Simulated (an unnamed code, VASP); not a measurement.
## One calculation of Al2O3, two programs

```
Al O
1.0
     2.33166    1.34618    4.24344
    -2.33166    1.34618    4.24344
     0.00000   -2.69237    4.24344
Al O
4 6
Direct
  0.35185 0.35185 0.35185
  0.14815 0.14815 0.14815
  0.64815 0.64815 0.64815
  0.85185 0.85185 0.85185
  0.55716 0.94284 0.25000
  0.25000 0.55716 0.94284
  0.94284 0.25000 0.55716
  0.44284 0.05716 0.75000
  0.75000 0.44284 0.05716
  0.05716 0.75000 0.44284
```

Change from the starting cell: volume scaled by 0.94, ions relaxed.

Alike in both runs: functional PBE; k mesh 8 × 8 × 8; occupations fermi-dirac, width 0.02 eV; no spin polarisation.

The unnamed code relaxed the structure, and its values are those at the end. VASP's run is a single point on that final structure, the one shown.

|  | VASP | unnamed code |
| --- | --- | --- |
| version | VASP 6.6.1 | unnamed code |
| potentials or method | VASP PAW PBE potentials, release 64 (Al, O) | plane-wave PAW, scalar-relativistic |
| plane-wave cutoff (eV) | 520 | 420 |
| valence electrons in the cell | 48 | 48 |

The unnamed code gave:

```
gap on the k mesh at the Fermi level (eV) : 7.01
pressure (GPa)                            : 25.4
```

Task: Which values does VASP return?

Result: gap on the k mesh at the Fermi level (eV): 7.02; pressure (GPa): 25.4.

With one functional, cell and mesh, what is left measures potentials, basis and numerics. The unnamed code's warnings: stress scf threshold loose.

Run times:

|  | unnamed code | VASP |
| --- | --- | --- |
| wall time | 9.3 s | not given |
| run on | 4 threads | 1 core |
| processor | Intel Xeon Platinum 8488C (Sapphire Rapids) | Intel Xeon 6975P-C (Granite Rapids) |
| launch command | `dft run input.yaml --threads 4 --pin off --max-ram 8192MiB --backend cpu --events-out ev --progress --plain --runs-dir out` | `mpirun -np 1 vasp_std > vasp.out` |

Each run was timed once on a shared host, so it is rough. The unnamed code's time covers its whole relaxation, of 3 steps. The unnamed code was a development build. These times show the scale of the cost.
